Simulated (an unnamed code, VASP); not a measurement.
NaI: VASP beside the unnamed code

The input INCAR:

```
SYSTEM = NaI
  ALGO = Normal
  EDIFF = 1E-6
  ENCUT = 520
  GGA = PE
  ISIF = 2
  ISMEAR = 0
  IVDW = 12
  LASPH = .TRUE.
  LCHARG = .TRUE.
  LELF = .TRUE.
  LREAL = .FALSE.
  LVHAR = .TRUE.
  LWAVE = .FALSE.
  NBANDS = 22
  NELM = 60
  PREC = Accurate
  SIGMA = 0.05
```

File KPOINTS:

```
k-points
0
G
  8 8 8
  0 0 0
```

File POSCAR:

```
NaI
1.0
   -2.2145135000      2.1702232300      8.3637720000
    2.2145135000     -2.1702232300      8.3637720000
    2.2145135000      2.1702232300     -8.3637720000
Na I
2 2
Direct
    0.2500000000      0.7500000000      0.5000000000
    0.5000000000      0.5000000000      0.0000000000
    0.7500000000      0.2500000000      0.5000000000
    0.0000000000      0.0000000000      0.0000000000
```

Input for the unnamed code:

```yaml
crystal:
  lattice:
    - [-2.2145135, 2.17022323, 8.363772]
    - [2.2145135, -2.17022323, 8.363772]
    - [2.2145135, 2.17022323, -8.363772]
  atoms:
    - { symbol: Na, position: [0.25, 0.75, 0.5] }
    - { symbol: Na, position: [0.5, 0.5, 0.0] }
    - { symbol: I, position: [0.75, 0.25, 0.5] }
    - { symbol: I, position: [0.0, 0.0, 0.0] }
basis:
  ecutwfc: 420
kpoints:
  mp_grid: { grid: [8, 8, 8] }
hamiltonian:
  xc: pbe
  dispersion: d3bj
scf:
  occupations: { method: gaussian, width: 0.05 }
output:
  forces: true
  stress: true
  eigenvalues: true
```

Change from the starting cell: strain -0.0200 x Voigt [0, 1, 0, 0, 0, 0], atoms carried along.

Alike in both runs: task single point; functional PBE; dispersion D3(BJ); k mesh 8 × 8 × 8; occupations gaussian, width 0.05 eV; no spin polarisation.

|  | VASP | unnamed code |
| --- | --- | --- |
| version | VASP 6.6.1 | unnamed code |
| potentials or method | VASP PAW PBE potentials, release 64 (Na_pv, I) | scalar-relativistic, plane waves, PAW |
| plane-wave cutoff (eV) | 520 | 420 |
| valence electrons in the cell | 28 | 52 |

|  | VASP | unnamed code | unnamed code less VASP |
| --- | --- | --- | --- |
| gap on the k mesh at the Fermi level (eV) | 3.16 | 3.16 | 0.000 |
| least direct gap on the mesh (eV) | 3.21 | 3.21 | 0.000 |
| pressure (GPa) | -0.5 | -0.5 | -0.02 |
| traceless stress, the component that is largest in VASP (GPa) | -0.44 | -0.44 | +0.009 |
| rms of the force components (eV/Å) | 0.005 | 0.004 | -0.0001 |

Atom by atom the forces differ by 0.000 eV/Å (rms over components). VASP's potentials hold 28 valence electrons a cell and the unnamed code's 52, so a difference there can come from the potentials and not from the codes.

Neither program's run includes spin-orbit coupling.

Run times:

|  | VASP | unnamed code |
| --- | --- | --- |
| wall time | not given | 31 s |
| run on | 1 core | 1 thread |
| processor | AMD EPYC 7R13 (Zen 3) | not recorded |
| launch command | `mpirun -np 1 vasp_std > vasp.out` | `dft run input.yaml --threads 1 --pin off --max-ram 1228MiB --backend cpu --events-out ev --progress --plain --runs-dir out` |

Each time is that of a single run on a host shared with other jobs, which can slow it. A time includes anything else that the run computed. The unnamed code was a development build. These times show the scale of the cost.
